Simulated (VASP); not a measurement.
Input of a VASP 6.6.1 run:

INCAR

```
PREC = Accurate ; ENCUT = 520
EDIFF = 1E-6 ; ISMEAR = -1
SIGMA = 0.03 ; LREAL = False
LASPH = True ; NELM = 150
ALGO = Normal ; ISIF = 2
LWAVE = False ; LCHARG = False
ISPIN = 2 ; MAGMOM = 0.2 0.2
LORBIT = 11 ; NUPDOWN = 0.4
LMAXMIX = 4 ; GGA = CA
NBANDS = 22
```

The input KPOINTS:

```
Automatic mesh
0
Gamma
  10 10 6
```

File POSCAR:

```
HfSc
1.0
    3.2401204000      0.0000000000      0.0000000000
   -1.6200602000      2.8060265777      0.0000000000
    0.0000000000      0.0000000000      5.1041293100
Hf Sc
1 1
Direct
    0.6666666667      0.3333333333      0.5000000000
    0.3333333333      0.6666666667      0.0000000000
```

Potentials or basis: VASP PAW LDA potentials, release 64 (Hf_pv, Sc_sv).

Run with:

```console
$ cat potpaw_LDA.64/Hf_pv/POTCAR potpaw_LDA.64/Sc_sv/POTCAR > POTCAR
$ mpirun -np 1 vasp_std > vasp.out
```

Problem. What does it give for the pressure?

Solution. -6.5 GPa.

Stress tensor (GPa, compression positive):
```
-6.53  0.00  0.00
 0.00 -6.53  0.00
 0.00  0.00 -6.36
```

Caveat: the cell stands under tension; the total moment is fixed, so each spin has its own Fermi level and the state may be an excited one.

The LDA single point behind this (2 atoms in its input) needed 74 s on one MPI rank of AMD EPYC 7R13 (Zen 3). The host was shared, so the time is rough.
